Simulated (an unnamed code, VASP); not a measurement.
## Two plane-wave programs on GaP

Contents of INCAR:

```
SYSTEM = GaP
PREC = Accurate ; ENCUT = 400
EDIFF = 1E-6 ; ISMEAR = 0
SIGMA = 0.05 ; LREAL = .False.
LASPH = .True. ; NELM = 120
ALGO = Normal ; ISIF = 2
LWAVE = .False. ; LCHARG = .False.
LDIPOL = .True. ; IDIPOL = 3
DIPOL = 0.5 0.5 0.359 ; GGA = PE
IVDW = 12 ; NBANDS = 26
GGA_COMPAT = .False. ; NELMDL = -8
```

Contents of KPOINTS:

```
Automatic mesh
0
Gamma
  9 9 1
  0 0 0
```

Contents of POSCAR:

```
GaP
1.0
    3.8810980839      0.0000000000      0.0000000000
   -1.9405490420      3.3611295353      0.0000000000
    0.0000000000      0.0000000000     18.2908070583
Ga P
2 2
Direct
    0.3333333333      0.6666666667      0.2676428390
    0.3333333333      0.6666666667      0.4729592866
    0.6666666667      0.3333333333      0.2460252293
    0.6666666667      0.3333333333      0.4513416769
```

Input for the unnamed code:

```yaml
crystal:
  lattice:
    - [3.8810980839, 0.0, 0.0]
    - [-1.940549042, 3.3611295353, 0.0]
    - [0.0, 0.0, 18.2908070583]
  atoms:
    - { symbol: Ga, position: [0.3333333333, 0.6666666667, 0.267642839] }
    - { symbol: P, position: [0.6666666667, 0.3333333333, 0.2460252293] }
    - { symbol: Ga, position: [0.3333333333, 0.6666666667, 0.4729592866] }
    - { symbol: P, position: [0.6666666667, 0.3333333333, 0.4513416769] }
basis:
  ecutwfc: 420
kpoints:
  mp_grid: { grid: [9, 9, 1] }
hamiltonian:
  xc: pbe
  dispersion: d3bj
scf:
  occupations: { method: gaussian, width: 0.05 }
output:
  forces: true
  eigenvalues: true
efield:
  axis: 3
  dipole_correction: true
  ramp_width: 0.04
```

Alike in both runs: task single point; functional PBE; dispersion D3(BJ); k mesh 9 × 9 × 1; occupations gaussian, width 0.05 eV; no spin polarisation.

|  | VASP | unnamed code |
| --- | --- | --- |
| version | VASP 6.6.1 | unnamed code |
| potentials or method | VASP PAW PBE potentials, release 64 (Ga_d, P), cutoff 400 eV | scalar-relativistic, plane waves, PAW |
| valence electrons in the cell | 36 | 36 |

The unnamed code gave:

| Property | Result |
| --- | --- |
| gap on the k mesh at the Fermi level (eV) | 0.53 |
| least direct gap on the mesh (eV) | 0.53 |
| rms of the force components (eV/Å) | 0.112 |

Q: Which values does VASP return?

A: gap on the k mesh at the Fermi level (eV): 0.53; least direct gap on the mesh (eV): 0.53; rms of the force components (eV/Å): 0.113.

Time and hardware:

- unnamed code: 2 s of wall time on 4 threads of an Arm Neoverse V1, started by `dft run input.yaml --threads 4 --pin off --max-ram 12288MiB --backend cpu --events-out ev --progress --plain --runs-dir out`.

Each time is that of a single run on a host shared with other jobs, which can slow it. A run may also have computed things that aren't shown. The unnamed code was a development build. These times show the scale of the cost.
